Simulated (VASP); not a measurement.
# Cr (Im-3m) in VASP: further runs

Cr is run at these levels: LDA; tasks: single point.

Everything below comes from runs of VASP 6.6.1. Logs are shortened: lines on timing, memory, paths and dates and some standing lists are left out, and cuts for length are marked.

### Step 1. The cell of the first run

The structure is cubic, space group Im-3m (No. 229). The conventional cell has a = 2.788 Å, b = 2.788 Å, c = 2.788 Å, α = 90.00°, β = 90.00°, γ = 90.00°. Cr (site symmetry m-3m) has 14 Cr at 2.41 to 2.79 Å within 3.2 Å.

### Step 2. Single point, LDA

Contents of INCAR:

```
SYSTEM = Cr
PREC = Accurate
ENCUT = 500
EDIFF = 1E-6
ISMEAR = -1
SIGMA = 0.1
LREAL = .False.
LASPH = .True.
NELM = 120
ALGO = Normal
ISIF = 2
LWAVE = .False.
LCHARG = .False.
GGA = CA
NBANDS = 12
GGA_COMPAT = .False.
```

Contents of KPOINTS:

```
regular mesh
0
Gamma
  17 17 17
  0 0 0
```

Contents of POSCAR:

```
Cr
1.0
   -1.3942485114      1.3942485114      1.3942485114
    1.3942485114     -1.3942485114      1.3942485114
    1.3942485114      1.3942485114     -1.3942485114
Cr
1
Direct
    0.0000000000      0.0000000000      0.0000000000
```

Potentials or basis: VASP PAW LDA potentials, release 64 (Cr_pv).

Run with:

```bash
$ cat potpaw_LDA.64/Cr_pv/POTCAR > POTCAR
$ mpirun -np 1 vasp_std > vasp.out
```

OUTCAR:

```text
SYSTEM = Cr
   PREC = Accurate
   ENCUT = 500
   EDIFF = 1E-6
   ISMEAR = -1
   LREAL = .False.
   LASPH = .True.
   NELM = 120
   ISIF = 2
   GGA = CA

 ion  position               nearest neighbor table
   1  0.000  0.000  0.000-

  LATTYP: Found a body centered cubic cell.
 ALAT       =     2.7884970228

  Lattice vectors:

 A1 = (  -1.3942485114,   1.3942485114,   1.3942485114)
 A2 = (   1.3942485114,  -1.3942485114,   1.3942485114)
 A3 = (   1.3942485114,   1.3942485114,  -1.3942485114)

Analysis of symmetry for initial positions (statically):
=====================================================================
 Subroutine PRICEL returns:
 Original cell was already a primitive cell.

 Routine SETGRP: Setting up the symmetry group for a
 body centered cubic supercell.

 Subroutine GETGRP returns: Found 48 space group operations
 (whereof 48 operations were pure point group operations)
 out of a pool of 48 trial point group operations.

The static configuration has the point symmetry O_h .

Analysis of symmetry for dynamics (positions and initial velocities):
=====================================================================
 Subroutine PRICEL returns:
 Original cell was already a primitive cell.

 Routine SETGRP: Setting up the symmetry group for a
 body centered cubic supercell.

 Subroutine GETGRP returns: Found 48 space group operations
 (whereof 48 operations were pure point group operations)
 out of a pool of 48 trial point group operations.

The dynamic configuration has the point symmetry O_h .

 Subroutine INISYM returns: Found 48 space group operations
 (whereof 48 operations are pure point group operations),
 and found     1 'primitive' translations

----------------------------------------------------------------------------------------

                                     Primitive cell

  volume of cell :      10.8413

  direct lattice vectors                    reciprocal lattice vectors
    -1.394248511  1.394248511  1.394248511     0.000000000  0.358616126  0.358616126
     1.394248511 -1.394248511  1.394248511     0.358616126  0.000000000  0.358616126
     1.394248511  1.394248511 -1.394248511     0.358616126  0.358616126  0.000000000

  length of vectors
     2.414909260  2.414909260  2.414909260     0.507159789  0.507159789  0.507159789

  position of ions in fractional coordinates (direct lattice)
     0.000000000  0.000000000  0.000000000

  ion indices of the primitive-cell ions
   primitive index   ion index
                 1           1

----------------------------------------------------------------------------------------

 KPOINTS: regular mesh

Automatic generation of k-mesh.
 Grid dimensions read from file:
 generate k-points for:   17   17   17

 Generating k-lattice:

  Cartesian coordinates                     Fractional coordinates (reciprocal lattice)
     0.000000000  0.021095066  0.021095066     0.058823529  0.000000000  0.000000000
     0.021095066  0.000000000  0.021095066     0.000000000  0.058823529  0.000000000
     0.021095066  0.021095066  0.000000000     0.000000000  0.000000000  0.058823529

  Length of vectors
     0.029832929  0.029832929  0.029832929

  Shift w.r.t. Gamma in fractional coordinates (k-lattice)
     0.000000000  0.000000000  0.000000000

 Subroutine IBZKPT returns following result:
 ===========================================

 Found    165 irreducible k-points:

 Following reciprocal coordinates:
            Coordinates               Weight
  0.000000  0.000000  0.000000      1.000000
  0.058824  0.000000  0.000000     12.000000
  0.117647  0.000000  0.000000     12.000000
  0.176471  0.000000  0.000000     12.000000
  0.235294  0.000000  0.000000     12.000000
  0.294118  0.000000  0.000000     12.000000
[... 16 lines left out ...]
  0.411765  0.117647  0.000000     48.000000
  0.176471  0.176471  0.000000     24.000000
 [... further k-points ...]
   k-points           NKPTS =    165   k-points in BZ     NKDIM =    165   number of bands    NBANDS=     12
   number of dos      NEDOS =    301   number of ions     NIONS =      1
   total plane-waves  NPLWV =   5832
   dimension x,y,z NGX =    18 NGY =   18 NGZ =   18
   dimension x,y,z NGXF=    36 NGYF=   36 NGZF=   36
   ions per type =               1
   NGX,Y,Z   is equivalent  to a cutoff of  12.39, 12.39, 12.39 a.u.
   NGXF,Y,Z  is equivalent  to a cutoff of  24.78, 24.78, 24.78 a.u.
 SYSTEM =  Cr
   PREC   = accura    normal or accurate (medium, high low for compatibility)
   ISTART =      0    job   : 0-new  1-cont  2-samecut
   ICHARG =      2    charge: 1-file 2-atom 10-const
   ISPIN  =      1    spin polarized calculation?
   LNONCOLLINEAR =      F non collinear calculations
   LSORBIT =      F    spin-orbit coupling
   LASPH  =      T    aspherical Exc in radial PAW
   ENCUT  =  500.0 eV  36.75 Ry    6.06 a.u.   4.40  4.40  4.40*2*pi/ulx,y,z
   NELM   =    120;   NELMIN=  2; NELMDL= -5     # of ELM steps
   EDIFF  = 0.1E-05   stopping-criterion for ELM
   LREAL  =      F    real-space projection
   EDIFFG = 0.1E-04   stopping-criterion for IOM
   NSW    =      0    number of steps for IOM
   IBRION =     -1    ionic relax: 0-MD 1-quasi-New 2-CG
   NFREE  =      0    steps in history (QN), initial steepest desc. (CG)
   ISIF   =      2    stress and relaxation
   ISYM   =      2    0-nonsym 1-usesym 2-fastsym
   POTIM  = 0.5000    time-step for ionic-motion
   TEBEG  =    0.0;   TEEND  =   0.0 temperature during run
   PSTRESS=    0.0 pullay stress
   NELECT =      12.0000    total number of electrons
   NUPDOWN=      -1.0000    fix difference up-down
   EMIN   =  10.00;   EMAX   =-10.00  energy-range for DOS
   EFERMI =   0.00;   METHOD = LEGACY
   ISMEAR =    -1;   SIGMA  =   0.10  broadening in eV -4-tet -1-fermi 0-gaus
   EFERMI_NEDOS =   21; number of points for ismear=-14 and -15
   IALGO  =     38    algorithm
   IMIX   =      4    mixing-type and parameters
     AMIX     =   0.40;   BMIX     =  1.00
     AMIX_MAG =   1.60;   BMIX_MAG =  1.00
  volume/ion in A,a.u.               =      10.84        73.16
  Fermi-wavevector in a.u.,A,eV,Ry     =   1.693460  3.200176 39.018901  2.867808
  Thomas-Fermi vector in A             =   2.774862
   LORBIT       =      0    0 simple, 1 ext, 2 COOP (PROOUT), +10 PAW based schemes
   GGA     = CA    functional components
   LHFCALC =     F    Hartree Fock is set to
   AEXX    =    0.0000 exact exchange contribution
   IVDW    =     0    specifies the selected vdW correction
   LEPSILON=     F    determine dielectric tensor
   LRPA    =     F    only Hartree local field effects (RPA)
 non-spin polarized calculation
  energy-cutoff  :      500.00
  volume of cell :       10.84
 maximum number of plane-waves:       285
 NGX is ok and might be reduce to    18
   NGX =  9   NGY =  9   NGZ =  9

 number of electron      12.0000011 magnetization

 Free energy of the ion-electron system (eV)
  ---------------------------------------------------
  ext. energy  EPLUGINS =         0.00000000
  ---------------------------------------------------
  free energy    TOTEN  =       -10.64237193 eV

  energy without entropy =      -10.62159044  energy(sigma->0) =      -10.63198119

 E-fermi :  11.7395     XC(G=0): -14.3774

 val. band max:       11.7333949691   @ k =  -0.2941   0.3529   0.1765
 cond. band min:      11.7631813624   @ k =  -0.2353   0.3529   0.1176
 fundamental gap:      0.0297863933
 Fermi energy:        11.7394713854

 k-point     1 :       0.0000    0.0000    0.0000
  band No.  band energies     occupation
      1     -30.5122      2.00000
      2     -30.5122      2.00000
      3     -30.5122      2.00000
      4       3.7269      2.00000
      5      10.7244      1.99992
      6      10.7244      1.99992
      7      10.7244      1.99992
      8      12.9040      0.00002
      9      12.9040      0.00002
     10      17.1182      0.00000
     11      34.5535      0.00000
     12      34.5535      0.00000

 k-point     2 :       0.0588    0.0000    0.0000
  band No.  band energies     occupation
      1     -30.5536      2.00000
      2     -30.5248      2.00000
      3     -30.5128      2.00000
      4       3.8885      2.00000
      5      10.6592      1.99996
      6      10.7140      1.99993
      7      10.8378      1.99976
      8      12.8300      0.00004
      9      12.9085      0.00002
     10      17.1179      0.00000
     11      34.2487      0.00000
     12      34.5265      0.00000

 k-point     3 :       0.1176    0.0000    0.0000
  band No.  band energies     occupation
      1     -30.6703      2.00000
      2     -30.5602      2.00000
      3     -30.5138      2.00000
      4       4.3558      2.00000
      5      10.4762      1.99999
      6      10.6623      1.99996
      7      11.1696      1.99332
      8      12.6643      0.00019
      9      12.9242      0.00001
     10      17.1178      0.00000
     11      33.3453      0.00000
     12      34.3151      0.00000
[... 286 lines left out ...]
 k-point    23 :       0.4118    0.1176    0.0000
  band No.  band energies     occupation
      1     -31.6050      2.00000
      2     -30.9168      2.00000
      3     -30.5757      2.00000
      4       7.3387      2.00000
      5       9.1104      2.00000
      6      11.5408      1.75870
      7      12.8683      0.00003
      8      13.6894      0.00000
      9      16.1464      0.00000
     10      17.1162      0.00000
     11      22.6048      0.00000
     12      28.5546      0.00000

 k-point    24 :       0.1765    0.1765    0.0000
  band No.  band energies     occupation
      1     -31.2480      2.00000
      2     -30.7505      2.00000
      3     -30.5875      2.00000
      4       7.0518      2.00000
      5       9.6453      2.00000
      6       9.8835      2.00000
      7      12.3753      0.00346
      8      13.2559      0.00000
      9      13.7723      0.00000
     10      17.1176      0.00000
     11      28.8250      0.00000
     12      29.7242      0.00000

 [... further k-points ...]
[... 5 lines left out ...]
  --------------------------------------------------------------------------------------
  -------------------------------------------------------------------------------------
  Total        0.0016483      0.0016483      0.0016483      0.0000000      0.0000000      0.0000000
  in kB        0.2435868      0.2435868      0.2435868      0.0000000      0.0000000      0.0000000
  external PRESSURE =       0.2435868 kB  Pullay stress =       0.0000000 kB

 VOLUME and BASIS-vectors are now :
 -----------------------------------------------------------------------------
  energy-cutoff  :      500.00
  volume of cell :       10.84
      direct lattice vectors                 reciprocal lattice vectors
    -1.394248511  1.394248511  1.394248511     0.000000000  0.358616126  0.358616126
     1.394248511 -1.394248511  1.394248511     0.358616126  0.000000000  0.358616126
     1.394248511  1.394248511 -1.394248511     0.358616126  0.358616126  0.000000000

 POSITION                                       TOTAL-FORCE (eV/Angst)
 -----------------------------------------------------------------------------------
      0.00000      0.00000      0.00000         0.000000      0.000000     -0.000000
 -----------------------------------------------------------------------------------
    total drift:                                0.000000     -0.000000      0.000000

  FREE ENERGIE OF THE ION-ELECTRON SYSTEM (eV)
  ---------------------------------------------------
  free  energy   TOTEN  =       -10.6423719334 eV

  energy  without entropy=      -10.6215904423  energy(sigma->0) =      -10.63198119
```

Run time: 34 s. Hardware: 1 thread of AMD EPYC 7R13, shared host; peak memory 0.1 GiB.

What came out:

- Free energy: -10.6424 eV
- Pressure: 0.0 GPa
- Band gap on the k mesh: zero (bands 6 and 7 overlap by 3.59 eV)

Caveat: the run has no spin polarisation. Spin polarisation is off, so any magnetic state and its effect on volume and gap are missing.

### Step 3. Single point, LDA

Contents of INCAR:

```
ALGO = Normal ; EDIFF = 1E-6
ENCUT = 500 ; GGA = CA
GGA_COMPAT = False ; ISIF = 2
ISMEAR = -1 ; LASPH = True
LCHARG = False ; LREAL = False
LWAVE = False ; NBANDS = 12
NELM = 120 ; PREC = Accurate
SIGMA = 0.1
```

Contents of KPOINTS:

```
k-points
0
Gamma
  23 23 23
```

POSCAR is that of step 2.

Potentials or basis: VASP PAW LDA potentials, release 64 (Cr_pv).

Run with:

```bash
$ cat potpaw_LDA.64/Cr_pv/POTCAR > POTCAR
$ mpirun -np 1 vasp_std > vasp.out
```

OUTCAR:

```text
EDIFF = 1E-6
   ENCUT = 500
   GGA = CA
   ISIF = 2
   ISMEAR = -1
   LASPH = True
   LREAL = False
   NELM = 120
   PREC = Accurate

 ion  position               nearest neighbor table
   1  0.000  0.000  0.000-

  LATTYP: Found a body centered cubic cell.
 ALAT       =     2.7884970228

  Lattice vectors:

 A1 = (  -1.3942485114,   1.3942485114,   1.3942485114)
 A2 = (   1.3942485114,  -1.3942485114,   1.3942485114)
 A3 = (   1.3942485114,   1.3942485114,  -1.3942485114)

[... 529 lines left out ...]
      4       4.7355      2.00000
      5      10.4072      2.00000
      6      10.4982      1.99999
      7      11.4909      1.83572
      8      12.5337      0.00066
      9      12.9815      0.00001
     10      17.1243      0.00000
     11      32.7762      0.00000
     12      33.8298      0.00000

 [... further k-points ...]
[... 5 lines left out ...]
  --------------------------------------------------------------------------------------
  -------------------------------------------------------------------------------------
  Total        0.0013391      0.0013391      0.0013391      0.0000000      0.0000000      0.0000000
  in kB        0.1979056      0.1979056      0.1979056      0.0000000      0.0000000      0.0000000
  external PRESSURE =       0.1979056 kB  Pullay stress =       0.0000000 kB

 VOLUME and BASIS-vectors are now :
 -----------------------------------------------------------------------------
  energy-cutoff  :      500.00
  volume of cell :       10.84
      direct lattice vectors                 reciprocal lattice vectors
    -1.394248511  1.394248511  1.394248511     0.000000000  0.358616126  0.358616126
     1.394248511 -1.394248511  1.394248511     0.358616126  0.000000000  0.358616126
     1.394248511  1.394248511 -1.394248511     0.358616126  0.358616126  0.000000000

 POSITION                                       TOTAL-FORCE (eV/Angst)
 -----------------------------------------------------------------------------------
      0.00000      0.00000      0.00000        -0.000000     -0.000000      0.000000
 -----------------------------------------------------------------------------------
    total drift:                                0.000000     -0.000000      0.000000

  FREE ENERGIE OF THE ION-ELECTRON SYSTEM (eV)
  ---------------------------------------------------
  free  energy   TOTEN  =       -10.6405006355 eV

  energy  without entropy=      -10.6175450089  energy(sigma->0) =      -10.62902282
```

OSZICAR:

```text
N       E                     dE             d eps       ncg     rms          rms(c)
DAV:   1     0.761083381218E+02    0.76108E+02   -0.68659E+03  8812   0.118E+03
DAV:   2    -0.111313298246E+02   -0.87240E+02   -0.83954E+02  8916   0.294E+02
DAV:   3    -0.122957486114E+02   -0.11644E+01   -0.11600E+01  9560   0.407E+01
DAV:   4    -0.123017484608E+02   -0.59998E-02   -0.59997E-02  9328   0.288E+00
DAV:   5    -0.123018169140E+02   -0.68453E-04   -0.68451E-04  9436   0.284E-01    0.119E+01
DAV:   6    -0.106821134933E+02    0.16197E+01   -0.41000E+00  9160   0.348E+01    0.146E+00
DAV:   7    -0.106551060967E+02    0.27007E-01   -0.48649E-02  8992   0.305E+00    0.790E-01
DAV:   8    -0.106404875827E+02    0.14619E-01   -0.36768E-03  9488   0.987E-01    0.858E-02
DAV:   9    -0.106404961400E+02   -0.85573E-05   -0.38207E-04  8876   0.310E-01    0.151E-02
DAV:  10    -0.106405004287E+02   -0.42886E-05   -0.75684E-06  9636   0.485E-02    0.457E-03
DAV:  11    -0.106405006355E+02   -0.20686E-06   -0.23126E-07  4904   0.634E-03
   1 F= -.10640501E+02 E0= -.10629023E+02  d E =-.229556E-01
```

Wall time 54 s (1 thread of AMD EPYC 7R13, shared host); peak memory 0.12 GiB.

Results:

```yaml
Free_energy: -10.6405 eV
Pressure: 0.0 GPa
Band_gap_on_the_k_mesh: zero (bands 6 and 7 overlap by 3.64 eV)
```

Caveat: the run has no spin polarisation.

[end of part 1 of 2]
